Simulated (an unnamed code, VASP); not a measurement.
# SiGe: VASP beside the unnamed code

```xyz
2
Lattice="3.9421 0.0000 0.0000 -1.9710 3.4139 0.0000 0.0000 0.0000 24.7554" Properties=species:S:1:pos:R:3 pbc="T T T"
Si    0.0000    2.2759    8.9494
Ge    1.9710    1.1380    9.5283
```

Alike in both runs: functional PBE; k mesh 12 × 12 × 1; occupations gaussian, width 0.1 eV; no spin polarisation.

The unnamed code relaxed the structure, and its values are those at the end. VASP's run is a single point on that final structure, the one shown.

|  | VASP | unnamed code |
| --- | --- | --- |
| version | VASP 6.6.1 | unnamed code |
| potentials or method | VASP PAW PBE potentials, release 64 (Si, Ge_d), cutoff 520 eV | scalar-relativistic, plane waves, PAW |
| valence electrons in the cell | 18 | 18 |

|  | VASP | unnamed code | unnamed code less VASP |
| --- | --- | --- | --- |
| gap on the k mesh at the Fermi level (eV) | none | none | - |
| rms of the force components (eV/Å) | 0.005 | 0.001 | -0.0037 |

A gap of «none» marks a metal or a gap that the smearing closes.

Cost of the runs:

|  | VASP | unnamed code |
| --- | --- | --- |
| wall time | not given | 5.5 s |
| run on | 1 core | 4 threads |
| processor | Intel Xeon 8259CL | Intel Xeon Platinum 8488C (Sapphire Rapids) |
| launch command | `mpirun -np 1 vasp_std > vasp.out` | `dft run input.yaml --threads 4 --pin off --max-ram 11264MiB --backend cpu --events-out ev --progress --plain --runs-dir out` |

Each run was timed once on a host shared with other jobs, which can slow it. The unnamed code's time covers its whole relaxation, of 2 steps. The unnamed code was a development build. These times show the scale of the cost.
